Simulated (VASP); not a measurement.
# Si (a cell with a defect): single point with PBEsol

The system is Si (a cell with a defect).

```xyz
17
Lattice="0.0000 5.4300 5.4300 5.4300 0.0000 5.4300 5.4300 5.4300 0.0000" Properties=species:S:1:pos:R:3 pbc="T T T"
Si    0.0192    0.0105    0.0086
Si    1.3818    1.3898    1.3877
Si    2.7341    2.7647   -0.0236
Si    4.0960    4.0819    1.3419
Si    2.7340   -0.0216    2.7627
Si    4.0960    1.3438    4.0799
Si    5.4142    2.6641    2.6622
Si    6.7671    4.0138    4.0118
Si    0.0605    2.7313    2.7294
Si    1.3911    4.0688    4.0670
Si    2.7642    5.4417    2.6955
Si    4.1493    6.8227    4.0540
Si    2.7642    2.6973    5.4398
Si    4.1493    4.0559    6.8208
Si    5.5197    5.4118    5.4099
Si    6.8353    6.7775    6.7756
Si    2.7877    5.4564    5.4545
```

```yaml
Program: VASP 6.6.1
Task: single point
Functional: PBEsol
Potentials_or_basis: VASP PAW PBE potentials, release 64 (Si)
Cutoff: 400 eV
k_mesh: 2 × 2 × 2
Occupations: gaussian, width 0.05 eV
Spin: no spin polarisation
Dipole_correction: no
Further_INCAR_settings: ALGO = Normal; EDIFF = 1e-06; NBANDS = 48
```

- Pressure: 3.4 GPa
- Largest force: 0.117 eV/Å
- Band gap on the k mesh: zero (bands 34 and 35 overlap by 0.26 eV)

Forces in eV/Å, atoms in the order of the input:
```
Si  -0.023  0.004  0.004
Si  -0.029  0.012  0.013
Si   0.012 -0.061  0.012
Si   0.015 -0.039  0.012
Si   0.012  0.012 -0.061
Si   0.015  0.012 -0.039
Si   0.040  0.046  0.046
Si   0.056  0.073  0.073
Si   0.018  0.012  0.012
Si  -0.006 -0.009 -0.009
Si   0.007  0.002 -0.021
Si   0.000  0.018 -0.036
Si   0.007 -0.021  0.002
Si   0.000 -0.036  0.019
Si  -0.029  0.006  0.006
Si  -0.047  0.000  0.000
Si  -0.051 -0.033 -0.033
```

Levels at points of the mesh, in eV from the Fermi level:
| k point | band 32 | band 33 | band 34 | band 35 | band 36 | band 37 |
| --- | --- | --- | --- | --- | --- | --- |
| (0.00, 0.00, 0.00) | -0.74 | -0.74 | -0.25 | -0.24 | -0.20 | 0.05 |
| (0.50, 0.00, 0.00) | -1.36 | -1.35 | -0.33 | 0.52 | 0.55 | 0.86 |
| (0.00, 0.50, 0.00) | -1.36 | -1.35 | -0.33 | 0.52 | 0.55 | 0.86 |
| (0.00, 0.00, 0.50) | -1.36 | -1.35 | -0.33 | 0.52 | 0.55 | 0.86 |
| (0.50, 0.50, 0.50) | -1.35 | -1.35 | -0.32 | 0.50 | 0.50 | 0.91 |
| (0.50, 0.50, 0.00) | -1.81 | -0.95 | 0.02 | 0.72 | 1.04 | 1.06 |
| (0.00, 0.50, 0.50) | -1.81 | -0.95 | 0.02 | 0.72 | 1.04 | 1.06 |
| (0.50, 0.00, 0.50) | -1.81 | -0.95 | 0.02 | 0.72 | 1.04 | 1.06 |

It took 3 min on 1 thread of Intel(R) Xeon(R) Processor (Emerald Rapids), on a shared host, peak memory 0.34 GiB.

Caveat: the k points lie up to 0.50 Å⁻¹ apart; the PAW data sets were made with another functional, which shifts forces and pressure a little.
